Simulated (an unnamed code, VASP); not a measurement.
## Two plane-wave programs on CdTe

```
Cd Te
1.0
     0.00000    3.30869    3.30869
     3.30869    0.00000    3.30869
     3.30869    3.30869    0.00000
Cd Te
1 1
Direct
  0.00000 0.00000 0.00000
  0.75000 0.75000 0.75000
```

Alike in both runs: task single point; functional PBE; k mesh 10 × 10 × 10; occupations gaussian, width 0.05 eV; no spin polarisation.

```csv
,VASP,unnamed code
version,VASP 6.6.1,unnamed code
potentials or method,"VASP PAW PBE potentials, release 64 (Cd, Te)","scalar-relativistic, plane waves, PAW"
plane-wave cutoff (eV),500,420
valence electrons in the cell,18,36
```

```csv
,VASP,unnamed code,unnamed code less VASP
gap on the k mesh at the Fermi level (eV),0.58,0.59,+0.003
least direct gap on the mesh (eV),0.58,0.59,+0.003
pressure (GPa),0.1,0.0,-0.11
```

VASP's potentials hold 18 valence electrons a cell and the unnamed code's 36, so a difference there can come from the potentials and not from the codes.

Spin-orbit coupling is off throughout.

Cost of the runs:

- unnamed code: 8.1 s of wall time on 1 thread of an Arm Neoverse V2, started by `dft run input.yaml --threads 1 --pin off --max-ram 2048MiB --backend cpu --events-out ev --progress --plain --runs-dir out`.

Each run was timed once on a host shared with other jobs, which can slow it. A run may also have computed things that aren't shown. The unnamed code was a development build. These times show the scale of the cost.
